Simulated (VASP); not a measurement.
# VB7N8: single point with PBEsol+U

The system is VB7N8.

```
V B N
1.0
     0.00000    3.61500    3.61500
     3.61500    0.00000    3.61500
     3.61500    3.61500    0.00000
V B N
1 7 8
Cartesian
  0.0000 0.0000 0.0000
  1.8075 1.8075 0.0234
  1.8075 0.0234 1.8075
  3.5916 1.8075 1.8075
  0.0234 1.8075 1.8075
  1.8075 3.5916 1.8075
  1.8075 1.8075 3.5916
  3.6150 3.6150 3.6150
  1.0083 1.0083 1.0083
  2.6067 2.6067 1.0083
  2.6067 1.0083 2.6067
  4.5152 2.7148 2.7148
  1.0083 2.6067 2.6067
  2.7148 4.5152 2.7148
  2.7148 2.7148 4.5152
  4.5152 4.5152 4.5152
```

```json
{
  "Program": "VASP 6.6.1",
  "Task": "single point",
  "Functional": "PBEsol",
  "Potentials or basis": "VASP PAW PBE potentials, release 64 (V_sv, B, N)",
  "Cutoff": "600 eV",
  "k mesh": "4 × 4 × 4",
  "Occupations": "gaussian, width 0.05 eV",
  "Spin": "collinear spin, ferromagnetic start",
  "Starting moments": "[2.0, 0.0, 0.0, 0.0, 0.0, 0.0, 0.0, 0.0, 0.0, 0.0, 0.0, 0.0, 0.0, 0.0, 0.0, 0.0] μB",
  "Hubbard terms": "V d U = 3.0 eV"
}
```

```yaml
Pressure: 49.3 GPa
Largest_force: 0.204 eV/Å
Band_gap_on_the_k_mesh: 0.65 eV (least direct gap 1.55 eV)
Net_moment: 2.00 μB per cell
Site_moments: V +1.82; B +0.02, +0.00 (each value once); N -0.02, -0.00 (each value once) μB
Valence_electrons_inside_the_program's_atomic_spheres: V 12.79; B 2.12, 2.06 (each value once); N 4.08, 3.93 (each value once)
```

Forces in eV/Å, atoms in the order of the input:
```
V    0.000  0.000  0.000
B    0.000  0.000 -0.058
B    0.000 -0.058  0.000
B    0.058  0.000  0.000
B   -0.058  0.000  0.000
B    0.000  0.058  0.000
B    0.000  0.000  0.058
B    0.000  0.000  0.000
N    0.118  0.118  0.118
N   -0.118 -0.118  0.118
N   -0.118  0.118 -0.118
N    0.000  0.000  0.000
N    0.118 -0.118 -0.118
N    0.000  0.000  0.000
N    0.000  0.000  0.000
N    0.000  0.000  0.000
```

Levels at points of the mesh, in eV from the valence-band top:
Spin up:
```
           k point  band 34  band 35  band 36  band 37  band 38  band 39  band 40  band 41  band 42  band 43
(0.00, 0.00, 0.00)    -3.58    -3.58    -3.58    -1.33    -1.33     0.65     0.65     0.65     5.03     5.03
(0.50, 0.00, 0.00)    -3.85    -3.70    -3.70    -0.57    -0.57     1.62     2.37     2.37     4.05     4.22
(0.50, 0.50, 0.00)    -4.59    -3.30    -3.30    -0.65     0.00     1.76     2.75     2.75     3.31     4.82
```
Spin down:
```
           k point  band 34  band 35  band 36  band 37  band 38  band 39
(0.00, 0.00, 0.00)    -3.45    -3.45    -3.45     0.81     0.81     0.81
(0.50, 0.00, 0.00)    -3.69    -3.33    -3.33     2.37     2.48     2.48
(0.50, 0.50, 0.00)    -4.14    -3.09    -3.09     2.50     2.92     3.43
```

Eigenvalues of the final occupation matrices:
```tsv
site	spin	trace	eigenvalues
site 1 d	1	2.88	0.36 0.36 0.36 0.89 0.89
site 1 d	2	1.08	0.07 0.07 0.31 0.31 0.31
```

It took 2.6 min on 1 thread of Intel Xeon 8481C, with other jobs on the host, peak memory 0.36 GiB.

Caveat: the cell stands under pressure; the PAW data sets were made with another functional, which shifts forces and pressure a little. The state reached can hang on the start; a lower one may exist.
